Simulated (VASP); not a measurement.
# W (Im-3m) in VASP: further runs

Runs on W. Level: PBE. Tasks: single point.

Program: VASP 6.6.1. These are calculated values, not measurements. Logs are shortened: lines on timing, memory, paths and dates and some standing lists are left out, and cuts for length are marked.

## 1. The cell of the first run

Symmetry: Im-3m, No. 229, cubic system. Conventional cell: a = 3.183 Å, b = 3.183 Å, c = 3.183 Å, α = 90.00°, β = 90.00°, γ = 90.00°. Within 3.6 Å of W (site symmetry m-3m) lie 14 W at 2.76 to 3.18 Å.

## 2. Single point, PBE (16.13 Å³/atom)

INCAR

```
SYSTEM = W
ALGO = Normal ; EDIFF = 1E-6
ENCUT = 500 ; GGA = PE
GGA_COMPAT = .False. ; ISIF = 2
ISMEAR = 0 ; LASPH = .True.
LCHARG = .False. ; LREAL = .False.
LWAVE = .False. ; NBANDS = 13
NELM = 120 ; PREC = Accurate
SIGMA = 0.05
```

KPOINTS

```
k-points
0
Gamma
  18 18 18
  0 0 0
```

POSCAR

```
W
1.0
   -1.5917076878      1.5917076878      1.5917076878
    1.5917076878     -1.5917076878      1.5917076878
    1.5917076878      1.5917076878     -1.5917076878
W
1
Direct
    0.0000000000      0.0000000000      0.0000000000
```

Potentials or basis: VASP PAW PBE potentials, release 64 (W_sv).

Command:

```console
cat potpaw_PBE.64/W_sv/POTCAR > POTCAR
mpirun -np 1 vasp_std > vasp.out
```

OUTCAR:

```text
SYSTEM = W
   EDIFF = 1E-6
   ENCUT = 500
   GGA = PE
   ISIF = 2
   ISMEAR = 0
   LASPH = .True.
   LREAL = .False.
   NELM = 120
   PREC = Accurate

 ion  position               nearest neighbor table
   1  0.000  0.000  0.000-

  LATTYP: Found a body centered cubic cell.
 ALAT       =     3.1834153756

  Lattice vectors:

 A1 = (  -1.5917076878,   1.5917076878,   1.5917076878)
 A2 = (   1.5917076878,  -1.5917076878,   1.5917076878)
 A3 = (   1.5917076878,   1.5917076878,  -1.5917076878)

Analysis of symmetry for initial positions (statically):
=====================================================================
 Subroutine PRICEL returns:
 Original cell was already a primitive cell.

 Routine SETGRP: Setting up the symmetry group for a
 body centered cubic supercell.

 Subroutine GETGRP returns: Found 48 space group operations
 (whereof 48 operations were pure point group operations)
 out of a pool of 48 trial point group operations.

The static configuration has the point symmetry O_h .

Analysis of symmetry for dynamics (positions and initial velocities):
=====================================================================
 Subroutine PRICEL returns:
 Original cell was already a primitive cell.

 Routine SETGRP: Setting up the symmetry group for a
 body centered cubic supercell.

 Subroutine GETGRP returns: Found 48 space group operations
 (whereof 48 operations were pure point group operations)
 out of a pool of 48 trial point group operations.

The dynamic configuration has the point symmetry O_h .

 Subroutine INISYM returns: Found 48 space group operations
 (whereof 48 operations are pure point group operations),
 and found     1 'primitive' translations

----------------------------------------------------------------------------------------

                                     Primitive cell

  volume of cell :      16.1306

  direct lattice vectors                    reciprocal lattice vectors
    -1.591707688  1.591707688  1.591707688     0.000000000  0.314128030  0.314128030
     1.591707688 -1.591707688  1.591707688     0.314128030  0.000000000  0.314128030
     1.591707688  1.591707688 -1.591707688     0.314128030  0.314128030  0.000000000

  length of vectors
     2.756918586  2.756918586  2.756918586     0.444244120  0.444244120  0.444244120

  position of ions in fractional coordinates (direct lattice)
[... 83 lines left out ...]
   ISIF   =      2    stress and relaxation
   ISYM   =      2    0-nonsym 1-usesym 2-fastsym
   POTIM  = 0.5000    time-step for ionic-motion
   TEBEG  =    0.0;   TEEND  =   0.0 temperature during run
   PSTRESS=    0.0 pullay stress
   NELECT =      14.0000    total number of electrons
   NUPDOWN=      -1.0000    fix difference up-down
   EMIN   =  10.00;   EMAX   =-10.00  energy-range for DOS
   EFERMI =   0.00;   METHOD = LEGACY
   ISMEAR =     0;   SIGMA  =   0.05  broadening in eV -4-tet -1-fermi 0-gaus
   EFERMI_NEDOS =   21; number of points for ismear=-14 and -15
   IALGO  =     38    algorithm
   IMIX   =      4    mixing-type and parameters
     AMIX     =   0.40;   BMIX     =  1.00
     AMIX_MAG =   1.60;   BMIX_MAG =  1.00
  volume/ion in A,a.u.               =      16.13       108.85
  Fermi-wavevector in a.u.,A,eV,Ry     =   1.561592  2.950981 33.178747  2.438569
  Thomas-Fermi vector in A             =   2.664635
   LORBIT       =      0    0 simple, 1 ext, 2 COOP (PROOUT), +10 PAW based schemes
   GGA     = PE    functional components
   LHFCALC =     F    Hartree Fock is set to
   AEXX    =    0.0000 exact exchange contribution
   IVDW    =     0    specifies the selected vdW correction
   LEPSILON=     F    determine dielectric tensor
   LRPA    =     F    only Hartree local field effects (RPA)
 non-spin polarized calculation
 Gauss-broadening in eV      SIGMA  =   0.05
  energy-cutoff  :      500.00
  volume of cell :       16.13
 maximum number of plane-waves:       420
   NGX =  9   NGY =  9   NGZ =  9

 number of electron      14.0000000 magnetization

 Free energy of the ion-electron system (eV)
  ---------------------------------------------------
  ext. energy  EPLUGINS =         0.00000000
  ---------------------------------------------------
  free energy    TOTEN  =       -12.94961625 eV

  energy without entropy =      -12.94856495  energy(sigma->0) =      -12.94909060

 E-fermi :  11.1895     XC(G=0): -13.5415

 val. band max:       11.1876242735   @ k =  -0.2778   0.3333   0.2222
 cond. band min:      11.2038093743   @ k =   0.5000   0.5000   0.2222
 fundamental gap:      0.0161851008
 Fermi energy:        11.1895078113

 k-point     1 :       0.0000    0.0000    0.0000
  band No.  band energies     occupation
      1     -63.0080      2.00000
      2     -26.5956      2.00000
      3     -26.5956      2.00000
      4     -26.5956      2.00000
      5       1.6521      2.00000
      6       9.9955      2.00000
      7       9.9955      2.00000
      8       9.9955      2.00000
      9      13.4154      0.00000
     10      13.4154      0.00000
     11      25.6694      0.00000
     12      25.6694      0.00000
     13      25.6694      0.00000
[... 354 lines left out ...]
  band No.  band energies     occupation
      1     -62.8839      2.00000
      2     -27.7362      2.00000
      3     -27.0247      2.00000
      4     -26.6556      2.00000
      5       5.4575      2.00000
      6       7.8576      2.00000
      7      10.5795      2.00000
      8      13.1815      0.00000
      9      14.4763      0.00000
     10      17.4705      0.00000
     11      21.8710      0.00000
     12      23.6701      0.00000
     13      27.7539      0.00000

 [... further k-points ...]

------------------------ aborting loop because EDIFF is reached ----------------------------------------

  FORCE on cell =-STRESS in cart. coord.  units (eV):
  Direction    XX          YY          ZZ          XY          YZ          ZX
  --------------------------------------------------------------------------------------
  -------------------------------------------------------------------------------------
  Total        0.0478152      0.0478152      0.0478152     -0.0000000     -0.0000000      0.0000000
  in kB        4.7492642      4.7492642      4.7492642     -0.0000000     -0.0000000      0.0000000
  external PRESSURE =       4.7492642 kB  Pullay stress =       0.0000000 kB

 VOLUME and BASIS-vectors are now :
 -----------------------------------------------------------------------------
  energy-cutoff  :      500.00
  volume of cell :       16.13
      direct lattice vectors                 reciprocal lattice vectors
    -1.591707688  1.591707688  1.591707688     0.000000000  0.314128030  0.314128030
     1.591707688 -1.591707688  1.591707688     0.314128030  0.000000000  0.314128030
     1.591707688  1.591707688 -1.591707688     0.314128030  0.314128030  0.000000000

 POSITION                                       TOTAL-FORCE (eV/Angst)
 -----------------------------------------------------------------------------------
      0.00000      0.00000      0.00000         0.000000     -0.000000      0.000000
 -----------------------------------------------------------------------------------
    total drift:                                0.000000     -0.000000      0.000000

  FREE ENERGIE OF THE ION-ELECTRON SYSTEM (eV)
  ---------------------------------------------------
  free  energy   TOTEN  =       -12.9496162469 eV

  energy  without entropy=      -12.9485649515  energy(sigma->0) =      -12.94909060
```

OSZICAR:

```text
N       E                     dE             d eps       ncg     rms          rms(c)
DAV:   1     0.817945458448E+02    0.81795E+02   -0.72932E+03  5118   0.119E+03
DAV:   2    -0.120357489592E+02   -0.93830E+02   -0.90168E+02  5740   0.309E+02
DAV:   3    -0.135754819861E+02   -0.15397E+01   -0.15344E+01  5555   0.386E+01
DAV:   4    -0.135814294302E+02   -0.59474E-02   -0.59473E-02  5695   0.267E+00
DAV:   5    -0.135814795214E+02   -0.50091E-04   -0.50090E-04  5605   0.231E-01    0.202E+01
DAV:   6    -0.130803233657E+02    0.50116E+00   -0.42417E-01  5255   0.870E+00    0.799E+00
DAV:   7    -0.129534127911E+02    0.12691E+00   -0.21956E-01  5630   0.594E+00    0.680E-01
DAV:   8    -0.129497244675E+02    0.36883E-02   -0.46163E-03  5150   0.892E-01    0.115E-01
DAV:   9    -0.129496222093E+02    0.10226E-03   -0.15573E-04  5755   0.157E-01    0.404E-02
DAV:  10    -0.129496158633E+02    0.63460E-05   -0.19369E-05  5385   0.601E-02    0.248E-03
DAV:  11    -0.129496162469E+02   -0.38357E-06   -0.40632E-07  3635   0.814E-03
   1 F= -.12949616E+02 E0= -.12949091E+02  d E =-.105130E-02
```

It took 16 s on 1 thread of Intel Xeon 8481C, shared host; peak memory 0.15 GiB.

Results:

```yaml
Free_energy: -12.9496 eV
Pressure: 0.5 GPa
Band_gap_on_the_k_mesh: zero (bands 7 and 8 overlap by 6.24 eV)
```

Levels at points of the mesh, in eV from the Fermi level:
```tsv
k point	band 3	band 4	band 5	band 6	band 7	band 8	band 9	band 10	band 11	band 12
(0.00, 0.00, 0.00)	-37.79	-37.79	-9.54	-1.19	-1.19	-1.19	2.23	2.23	14.48	14.48
(0.50, 0.00, 0.00)	-38.18	-37.79	-6.16	-3.48	0.62	2.11	3.07	6.00	10.81	11.44
(0.50, 0.50, 0.50)	-38.64	-38.64	-5.69	-5.69	5.05	5.05	5.05	8.11	8.11	8.11
```

Caveat: spin-orbit coupling is left out, which moves the levels of the heavy elements.

## 3. Single point, PBE (16.52 Å³/atom)

This run uses another cell than the first one, of 16.52 Å³/atom.

INCAR

```
  ALGO = Normal
  EDIFF = 1E-6
  ENCUT = 500
  GGA = PE
  GGA_COMPAT = F
  ISIF = 2
  ISMEAR = 0
  LASPH = T
  LCHARG = F
  LREAL = F
  LWAVE = F
  NBANDS = 13
  NELM = 120
  PREC = Accurate
  SIGMA = 0.05
```

KPOINTS

```
k-points
0
Gamma
  18 18 18
```

POSCAR

```
W
1.0
   -1.6045733530      1.6045733530      1.6045733530
    1.6045733530     -1.6045733530      1.6045733530
    1.6045733530      1.6045733530     -1.6045733530
W
1
Direct
    0.0000000000      0.0000000000      0.0000000000
```

Potentials or basis: VASP PAW PBE potentials, release 64 (W_sv).

Command:

```console
cat potpaw_PBE.64/W_sv/POTCAR > POTCAR
mpirun -np 1 vasp_std > vasp.out
```

OUTCAR:

```text
EDIFF = 1E-6
   ENCUT = 500
   GGA = PE
   ISIF = 2
   ISMEAR = 0
   LASPH = T
   LREAL = F
   NELM = 120
   PREC = Accurate

 ion  position               nearest neighbor table
   1  0.000  0.000  0.000-

  LATTYP: Found a body centered cubic cell.
 ALAT       =     3.2091467060

  Lattice vectors:

 A1 = (  -1.6045733530,   1.6045733530,   1.6045733530)
 A2 = (   1.6045733530,  -1.6045733530,   1.6045733530)
 A3 = (   1.6045733530,   1.6045733530,  -1.6045733530)

Analysis of symmetry for initial positions (statically):
=====================================================================
 Subroutine PRICEL returns:
 Original cell was already a primitive cell.

 Routine SETGRP: Setting up the symmetry group for a
 body centered cubic supercell.

 Subroutine GETGRP returns: Found 48 space group operations
 (whereof 48 operations were pure point group operations)
 out of a pool of 48 trial point group operations.

The static configuration has the point symmetry O_h .

Analysis of symmetry for dynamics (positions and initial velocities):
=====================================================================
 Subroutine PRICEL returns:
 Original cell was already a primitive cell.

 Routine SETGRP: Setting up the symmetry group for a
 body centered cubic supercell.

 Subroutine GETGRP returns: Found 48 space group operations
 (whereof 48 operations were pure point group operations)
 out of a pool of 48 trial point group operations.

The dynamic configuration has the point symmetry O_h .

 Subroutine INISYM returns: Found 48 space group operations
 (whereof 48 operations are pure point group operations),
 and found     1 'primitive' translations

----------------------------------------------------------------------------------------

                                     Primitive cell

  volume of cell :      16.5249

  direct lattice vectors                    reciprocal lattice vectors
    -1.604573353  1.604573353  1.604573353     0.000000000  0.311609313  0.311609313
     1.604573353 -1.604573353  1.604573353     0.311609313  0.000000000  0.311609313
[... 112 lines left out ...]
   LEPSILON=     F    determine dielectric tensor
   LRPA    =     F    only Hartree local field effects (RPA)
 non-spin polarized calculation
 Gauss-broadening in eV      SIGMA  =   0.05
  energy-cutoff  :      500.00
  volume of cell :       16.52
 maximum number of plane-waves:       432
   NGX = 11   NGY = 11   NGZ = 11

 number of electron      13.9999996 magnetization

 Free energy of the ion-electron system (eV)
  ---------------------------------------------------
  ext. energy  EPLUGINS =         0.00000000
  ---------------------------------------------------
  free energy    TOTEN  =       -12.94218154 eV

  energy without entropy =      -12.94100812  energy(sigma->0) =      -12.94159483

 E-fermi :  10.8488     XC(G=0): -13.4058

 val. band max:       10.8461705025   @ k =  -0.2778   0.3333   0.2222
 cond. band min:      10.8643381230   @ k =   0.5000   0.5000   0.2222
 fundamental gap:      0.0181676206
 Fermi energy:        10.8487832056

 k-point     1 :       0.0000    0.0000    0.0000
  band No.  band energies     occupation
      1     -63.3833      2.00000
      2     -27.0029      2.00000
      3     -27.0029      2.00000
      4     -27.0029      2.00000
      5       1.4454      2.00000
      6       9.6920      2.00000
      7       9.6920      2.00000
      8       9.6920      2.00000
      9      13.0162      0.00000
     10      13.0162      0.00000
     11      25.2708      0.00000
     12      25.2708      0.00000
     13      25.2708      0.00000
[... 354 lines left out ...]
  band No.  band energies     occupation
      1     -63.2718      2.00000
      2     -28.0550      2.00000
      3     -27.4000      2.00000
      4     -27.0575      2.00000
      5       5.2526      2.00000
      6       7.6211      2.00000
      7      10.2090      2.00000
      8      12.7776      0.00000
      9      14.0234      0.00000
     10      16.9194      0.00000
     11      21.1891      0.00000
     12      23.2050      0.00000
     13      27.0572      0.00000

 [... further k-points ...]

------------------------ aborting loop because EDIFF is reached ----------------------------------------

  FORCE on cell =-STRESS in cart. coord.  units (eV):
  Direction    XX          YY          ZZ          XY          YZ          ZX
  --------------------------------------------------------------------------------------
  -------------------------------------------------------------------------------------
  Total       -0.6801794     -0.6801794     -0.6801794      0.0000000      0.0000000      0.0000000
  in kB      -65.9470436    -65.9470436    -65.9470436      0.0000000      0.0000000      0.0000000
  external PRESSURE =     -65.9470436 kB  Pullay stress =       0.0000000 kB

 VOLUME and BASIS-vectors are now :
 -----------------------------------------------------------------------------
  energy-cutoff  :      500.00
  volume of cell :       16.52
      direct lattice vectors                 reciprocal lattice vectors
    -1.604573353  1.604573353  1.604573353     0.000000000  0.311609313  0.311609313
     1.604573353 -1.604573353  1.604573353     0.311609313  0.000000000  0.311609313
     1.604573353  1.604573353 -1.604573353     0.311609313  0.311609313  0.000000000

 POSITION                                       TOTAL-FORCE (eV/Angst)
 -----------------------------------------------------------------------------------
      0.00000      0.00000      0.00000         0.000000     -0.000000     -0.000000
 -----------------------------------------------------------------------------------
    total drift:                                0.000000     -0.000000      0.000000

  FREE ENERGIE OF THE ION-ELECTRON SYSTEM (eV)
  ---------------------------------------------------
  free  energy   TOTEN  =       -12.9421815374 eV

  energy  without entropy=      -12.9410081242  energy(sigma->0) =      -12.94159483
```

OSZICAR:

```text
N       E                     dE             d eps       ncg     rms          rms(c)
DAV:   1     0.831786057851E+02    0.83179E+02   -0.73832E+03  5104   0.119E+03
DAV:   2    -0.119650668936E+02   -0.95144E+02   -0.91349E+02  5685   0.310E+02
DAV:   3    -0.135888756029E+02   -0.16238E+01   -0.16178E+01  5600   0.396E+01
DAV:   4    -0.135956840422E+02   -0.68084E-02   -0.68083E-02  5565   0.281E+00
DAV:   5    -0.135957424798E+02   -0.58438E-04   -0.58437E-04  5700   0.247E-01    0.194E+01
DAV:   6    -0.130752448252E+02    0.52050E+00   -0.45152E-01  5235   0.889E+00    0.745E+00
DAV:   7    -0.129459332549E+02    0.12931E+00   -0.22676E-01  5610   0.598E+00    0.743E-01
DAV:   8    -0.129423388925E+02    0.35944E-02   -0.47534E-03  5155   0.903E-01    0.132E-01
DAV:   9    -0.129421882841E+02    0.15061E-03   -0.20354E-04  5785   0.178E-01    0.385E-02
DAV:  10    -0.129421812066E+02    0.70774E-05   -0.20251E-05  5305   0.603E-02    0.306E-03
DAV:  11    -0.129421815374E+02   -0.33075E-06   -0.49611E-07  3680   0.915E-03
   1 F= -.12942182E+02 E0= -.12941595E+02  d E =-.117341E-02
```

stdout:

```text
POSCAR found type information on POSCAR W
 POSCAR found :  1 types and       1 ions
 scaLAPACK will be used
 LDA part: xc-table for (Slater+PW92), standard interpolation
 POSCAR, INCAR and KPOINTS ok, starting setup
 FFT: planning ... GRIDC
 FFT: planning ... GRID_SOFT
 FFT: planning ... GRID
 WAVECAR not read
 entering main loop
```

Run time: 16 s. Hardware: 1 thread of Intel Xeon 8481C, shared host; peak memory 0.16 GiB.

What came out:

```
Free energy            : -12.9422 eV
Pressure               : -6.6 GPa
Band gap on the k mesh : zero (bands 7 and 8 overlap by 6.03 eV)
```

Caveat: the cell stands under tension; spin-orbit coupling is left out, which moves the levels of the heavy elements.
